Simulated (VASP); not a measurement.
# Na (Fd-3m) in VASP: a series of runs

Na is run at these levels: RPBE; tasks: single point, relaxation of cell and atoms.

All numbers are computed with VASP 6.6.1; they aren't measurements. Logs are shortened: lines on timing, memory, paths and dates and some standing lists are left out, and cuts for length are marked.

## (1) The cell of the first run

Symmetry: Fd-3m, No. 227, cubic system. The conventional cell has a = 7.768 Å, b = 7.768 Å, c = 7.768 Å, α = 90.00°, β = 90.00°, γ = 90.00°. Within 4.4 Å of Na (site symmetry -43m) lie 4 Na at 3.36 Å.

This isn't the form of Na at room conditions, which is bcc.

## (2) Single point, RPBE

The input, INCAR:

```
SYSTEM = Na
ALGO = Normal
EDIFF = 1E-6
ENCUT = 500
GGA = RP
GGA_COMPAT = .FALSE.
ISIF = 2
ISMEAR = -1
LASPH = .TRUE.
LCHARG = .TRUE.
LELF = .TRUE.
LREAL = .FALSE.
LVHAR = .TRUE.
LWAVE = .FALSE.
NBANDS = 14
NELM = 120
PREC = Accurate
SIGMA = 0.1
```

The input, KPOINTS:

```
k-points
0
G
  8 8 8
  0 0 0
```

The input, POSCAR:

```
Na
1.0
    0.0000000000      3.8838563201      3.8838563201
    3.8838563201      0.0000000000      3.8838563201
    3.8838563201      3.8838563201      0.0000000000
Na
2
Direct
    0.1250000000      0.1250000000      0.1250000000
    0.8750000000      0.8750000000      0.8750000000
```

Potentials or basis: VASP PAW PBE potentials, release 64 (Na_pv).

Started as:

```console
> cat potpaw_PBE.64/Na_pv/POTCAR > POTCAR
> mpirun -np 1 vasp_std > vasp.out
```

OUTCAR:

```text
SYSTEM = Na
   EDIFF = 1E-6
   ENCUT = 500
   GGA = RP
   ISIF = 2
   ISMEAR = -1
   LASPH = .TRUE.
   LREAL = .FALSE.
   NELM = 120
   PREC = Accurate

 ion  position               nearest neighbor table
   1  0.125  0.125  0.125-
   2  0.875  0.875  0.875-

  LATTYP: Found a face centered cubic cell.
 ALAT       =     7.7677126402

  Lattice vectors:

 A1 = (   0.0000000000,   3.8838563201,   3.8838563201)
 A2 = (   3.8838563201,   0.0000000000,   3.8838563201)
 A3 = (   3.8838563201,   3.8838563201,   0.0000000000)

Analysis of symmetry for initial positions (statically):
=====================================================================
 Subroutine PRICEL returns:
 Original cell was already a primitive cell.

 Routine SETGRP: Setting up the symmetry group for a
 face centered cubic supercell.

 Subroutine GETGRP returns: Found 48 space group operations
 (whereof 12 operations were pure point group operations)
 out of a pool of 48 trial point group operations.

The static configuration has the point symmetry D_3d.
 The point group associated with its full space group is O_h .

Analysis of symmetry for dynamics (positions and initial velocities):
=====================================================================
 Subroutine PRICEL returns:
 Original cell was already a primitive cell.

 Routine SETGRP: Setting up the symmetry group for a
 face centered cubic supercell.

 Subroutine GETGRP returns: Found 48 space group operations
 (whereof 12 operations were pure point group operations)
 out of a pool of 48 trial point group operations.

The dynamic configuration has the point symmetry D_3d.
 The point group associated with its full space group is O_h .

 Subroutine INISYM returns: Found 48 space group operations
 (whereof 12 operations are pure point group operations),
 and found     1 'primitive' translations

----------------------------------------------------------------------------------------

                                     Primitive cell

  volume of cell :     117.1708

  direct lattice vectors                    reciprocal lattice vectors
     0.000000000  3.883856320  3.883856320    -0.128738027  0.128738027  0.128738027
     3.883856320  0.000000000  3.883856320     0.128738027 -0.128738027  0.128738027
     3.883856320  3.883856320  0.000000000     0.128738027  0.128738027 -0.128738027

  length of vectors
     5.492602282  5.492602282  5.492602282     0.222980804  0.222980804  0.222980804

  position of ions in fractional coordinates (direct lattice)
     0.125000000  0.125000000  0.125000000
     0.875000000  0.875000000  0.875000000

  ion indices of the primitive-cell ions
   primitive index   ion index
                 1           1
                 2           2

----------------------------------------------------------------------------------------

 KPOINTS: k-points

Automatic generation of k-mesh.
 Grid dimensions read from file:
 generate k-points for:    8    8    8

 Generating k-lattice:

  Cartesian coordinates                     Fractional coordinates (reciprocal lattice)
    -0.016092253  0.016092253  0.016092253     0.125000000  0.000000000  0.000000000
     0.016092253 -0.016092253  0.016092253     0.000000000  0.125000000  0.000000000
     0.016092253  0.016092253 -0.016092253     0.000000000  0.000000000  0.125000000

  Length of vectors
     0.027872600  0.027872600  0.027872600

  Shift w.r.t. Gamma in fractional coordinates (k-lattice)
     0.000000000  0.000000000  0.000000000

 Subroutine IBZKPT returns following result:
 ===========================================

 Found     29 irreducible k-points:

 Following reciprocal coordinates:
            Coordinates               Weight
  0.000000  0.000000  0.000000      1.000000
  0.125000  0.000000  0.000000      8.000000
  0.250000  0.000000  0.000000      8.000000
  0.375000  0.000000  0.000000      8.000000
  0.500000  0.000000  0.000000      4.000000
  0.125000  0.125000  0.000000      6.000000
[... 16 lines left out ...]
  0.500000  0.250000  0.125000     48.000000
 -0.375000  0.250000  0.125000     24.000000
 [... further k-points ...]
   k-points           NKPTS =     29   k-points in BZ     NKDIM =     29   number of bands    NBANDS=     14
   number of dos      NEDOS =    301   number of ions     NIONS =      2
   total plane-waves  NPLWV =  64000
   dimension x,y,z NGX =    40 NGY =   40 NGZ =   40
   dimension x,y,z NGXF=    80 NGYF=   80 NGZF=   80
   ions per type =               2
   NGX,Y,Z   is equivalent  to a cutoff of  12.11, 12.11, 12.11 a.u.
   NGXF,Y,Z  is equivalent  to a cutoff of  24.21, 24.21, 24.21 a.u.
 SYSTEM =  Na
   PREC   = accura    normal or accurate (medium, high low for compatibility)
   ISTART =      0    job   : 0-new  1-cont  2-samecut
   ICHARG =      2    charge: 1-file 2-atom 10-const
   ISPIN  =      1    spin polarized calculation?
   LNONCOLLINEAR =      F non collinear calculations
   LSORBIT =      F    spin-orbit coupling
   LASPH  =      T    aspherical Exc in radial PAW
   ENCUT  =  500.0 eV  36.75 Ry    6.06 a.u.  10.01 10.01 10.01*2*pi/ulx,y,z
   NELM   =    120;   NELMIN=  2; NELMDL= -5     # of ELM steps
   EDIFF  = 0.1E-05   stopping-criterion for ELM
   LREAL  =      F    real-space projection
   EDIFFG = 0.1E-04   stopping-criterion for IOM
   NSW    =      0    number of steps for IOM
   IBRION =     -1    ionic relax: 0-MD 1-quasi-New 2-CG
   NFREE  =      0    steps in history (QN), initial steepest desc. (CG)
   ISIF   =      2    stress and relaxation
   ISYM   =      2    0-nonsym 1-usesym 2-fastsym
   POTIM  = 0.5000    time-step for ionic-motion
   TEBEG  =    0.0;   TEEND  =   0.0 temperature during run
   PSTRESS=    0.0 pullay stress
   NELECT =      14.0000    total number of electrons
   NUPDOWN=      -1.0000    fix difference up-down
   EMIN   =  10.00;   EMAX   =-10.00  energy-range for DOS
   EFERMI =   0.00;   METHOD = LEGACY
   ISMEAR =    -1;   SIGMA  =   0.10  broadening in eV -4-tet -1-fermi 0-gaus
   EFERMI_NEDOS =   21; number of points for ismear=-14 and -15
   IALGO  =     38    algorithm
   IMIX   =      4    mixing-type and parameters
     AMIX     =   0.40;   BMIX     =  1.00
     AMIX_MAG =   1.60;   BMIX_MAG =  1.00
  volume/ion in A,a.u.               =      58.59       395.35
  Fermi-wavevector in a.u.,A,eV,Ry     =   0.806327  1.523736  8.846000  0.650163
  Thomas-Fermi vector in A             =   1.914738
   LORBIT       =      0    0 simple, 1 ext, 2 COOP (PROOUT), +10 PAW based schemes
   GGA     = RP    functional components
   LHFCALC =     F    Hartree Fock is set to
   AEXX    =    0.0000 exact exchange contribution
   IVDW    =     0    specifies the selected vdW correction
   LEPSILON=     F    determine dielectric tensor
   LRPA    =     F    only Hartree local field effects (RPA)
 non-spin polarized calculation
  energy-cutoff  :      500.00
  volume of cell :      117.17
 maximum number of plane-waves:      2996
   NGX = 21   NGY = 21   NGZ = 21

 number of electron      14.0000000 magnetization

 Free energy of the ion-electron system (eV)
  ---------------------------------------------------
  ext. energy  EPLUGINS =         0.00000000
  ---------------------------------------------------
  free energy    TOTEN  =        -1.75083307 eV

  energy without entropy =       -1.71391055  energy(sigma->0) =       -1.73237181

 E-fermi :  -0.6624     XC(G=0):  -5.2521

 val. band max:       -0.6727300156   @ k =   0.5000   0.1250   0.0000
 cond. band min:      -0.6382909684   @ k =  -0.3750   0.2500   0.1250
 fundamental gap:      0.0344390472
 Fermi energy:        -0.6623703379

 k-point     1 :       0.0000    0.0000    0.0000
  band No.  band energies     occupation
      1     -26.1082      2.00000
      2     -26.1082      2.00000
      3     -26.1082      2.00000
      4     -26.0817      2.00000
      5     -26.0817      2.00000
      6     -26.0817      2.00000
      7      -3.0756      2.00000
      8       3.7253      0.00000
      9       3.7253      0.00000
     10       3.7253      0.00000
     11       4.0452      0.00000
     12       4.0453      0.00000
     13       4.0453      0.00000
     14       5.6167      0.00000

 k-point     2 :       0.1250    0.0000    0.0000
  band No.  band energies     occupation
      1     -26.1087      2.00000
      2     -26.1087      2.00000
      3     -26.1081      2.00000
      4     -26.0819      2.00000
      5     -26.0813      2.00000
      6     -26.0813      2.00000
      7      -2.9580      2.00000
      8       2.5033      0.00000
      9       3.3952      0.00000
     10       3.3952      0.00000
     11       4.3080      0.00000
     12       4.5047      0.00000
     13       4.5047      0.00000
     14       5.5077      0.00000

 k-point     3 :       0.2500    0.0000    0.0000
  band No.  band energies     occupation
      1     -26.1096      2.00000
      2     -26.1096      2.00000
      3     -26.1077      2.00000
      4     -26.0825      2.00000
      5     -26.0804      2.00000
      6     -26.0804      2.00000
      7      -2.6074      2.00000
      8       1.1066      0.00000
      9       3.1284      0.00000
     10       3.1284      0.00000
     11       4.1597      0.00000
     12       4.4450      0.00000
     13       4.4450      0.00000
     14       5.5543      0.00000

 k-point     4 :       0.3750    0.0000    0.0000
  band No.  band energies     occupation
      1     -26.1105      2.00000
      2     -26.1105      2.00000
      3     -26.1073      2.00000
      4     -26.0831      2.00000
      5     -26.0795      2.00000
      6     -26.0795      2.00000
      7      -2.0355      2.00000
      8      -0.1147      0.00833
      9       3.0264      0.00000
     10       3.0264      0.00000
     11       3.9724      0.00000
     12       3.9724      0.00000
     13       4.0978      0.00000
     14       5.0234      0.00000

 k-point     5 :       0.5000    0.0000    0.0000
  band No.  band energies     occupation
      1     -26.1109      2.00000
      2     -26.1109      2.00000
      3     -26.1071      2.00000
      4     -26.0834      2.00000
      5     -26.0791      2.00000
      6     -26.0791      2.00000
      7      -1.4415      1.99917
      8      -0.9273      1.86794
      9       3.0185      0.00000
     10       3.0185      0.00000
     11       3.7754      0.00000
[... 276 lines left out ...]
 k-point    22 :       0.3750    0.2500    0.1250
  band No.  band energies     occupation
      1     -26.1117      2.00000
      2     -26.1107      2.00000
      3     -26.1048      2.00000
      4     -26.0855      2.00000
      5     -26.0793      2.00000
      6     -26.0784      2.00000
      7      -2.2967      2.00000
      8       1.3308      0.00000
      9       1.4329      0.00000
     10       2.5532      0.00000
     11       3.8618      0.00000
     12       3.9230      0.00000
     13       5.0245      0.00000
     14       6.0348      0.00000

 k-point    23 :       0.5000    0.2500    0.1250
  band No.  band energies     occupation
      1     -26.1129      2.00000
      2     -26.1115      2.00000
      3     -26.1031      2.00000
      4     -26.0873      2.00000
      5     -26.0785      2.00000
      6     -26.0773      2.00000
      7      -1.7271      1.99995
      8       0.1738      0.00047
      9       1.3224      0.00000
     10       2.0025      0.00000
     11       3.8221      0.00000
     12       4.4228      0.00000
     13       5.0264      0.00000
     14       6.1359      0.00000

 k-point    24 :      -0.3750    0.2500    0.1250
  band No.  band energies     occupation
      1     -26.1133      2.00000
      2     -26.1119      2.00000
      3     -26.1023      2.00000
      4     -26.0881      2.00000
      5     -26.0782      2.00000
      6     -26.0770      2.00000
      7      -1.1299      1.98153
      8      -0.6383      0.88018
      9       1.3721      0.00000
     10       1.7391      0.00000
     11       3.8784      0.00000
     12       4.1814      0.00000
     13       5.9089      0.00000
     14       6.4465      0.00000

 [... further k-points ...]

------------------------ aborting loop because EDIFF is reached ----------------------------------------

  FORCE on cell =-STRESS in cart. coord.  units (eV):
  Direction    XX          YY          ZZ          XY          YZ          ZX
  --------------------------------------------------------------------------------------
  -------------------------------------------------------------------------------------
  Total       -0.0081744     -0.0081744     -0.0081744      0.0000000      0.0000000      0.0000000
  in kB       -0.1117750     -0.1117750     -0.1117750      0.0000000      0.0000000      0.0000000
  external PRESSURE =      -0.1117750 kB  Pullay stress =       0.0000000 kB

 VOLUME and BASIS-vectors are now :
 -----------------------------------------------------------------------------
  energy-cutoff  :      500.00
  volume of cell :      117.17
      direct lattice vectors                 reciprocal lattice vectors
     0.000000000  3.883856320  3.883856320    -0.128738027  0.128738027  0.128738027
     3.883856320  0.000000000  3.883856320     0.128738027 -0.128738027  0.128738027
     3.883856320  3.883856320  0.000000000     0.128738027  0.128738027 -0.128738027

 POSITION                                       TOTAL-FORCE (eV/Angst)
 -----------------------------------------------------------------------------------
      0.97096      0.97096      0.97096        -0.000000     -0.000000     -0.000000
      6.79675      6.79675      6.79675         0.000000      0.000000      0.000000
 -----------------------------------------------------------------------------------
    total drift:                                0.000000      0.000000     -0.000000

  FREE ENERGIE OF THE ION-ELECTRON SYSTEM (eV)
  ---------------------------------------------------
  free  energy   TOTEN  =        -1.7508330676 eV

  energy  without entropy=       -1.7139105495  energy(sigma->0) =       -1.73237181
```

Run time: 33 s. Hardware: 1 thread of Intel Xeon (Emerald Rapids), shared host; peak memory 0.23 GiB.

What came out:

| Quantity | Value |
| --- | --- |
| Free energy | -1.7508 eV |
| Pressure | 0.0 GPa |
| Band gap on the k mesh | zero (bands 7 and 8 overlap by 0.66 eV) |

Caveat: the PAW data sets were made with another functional, which shifts forces and pressure a little.

[end of part 1 of 2]

The gap in the log of VASP goes by the Fermi energy; the results here count the filled bands.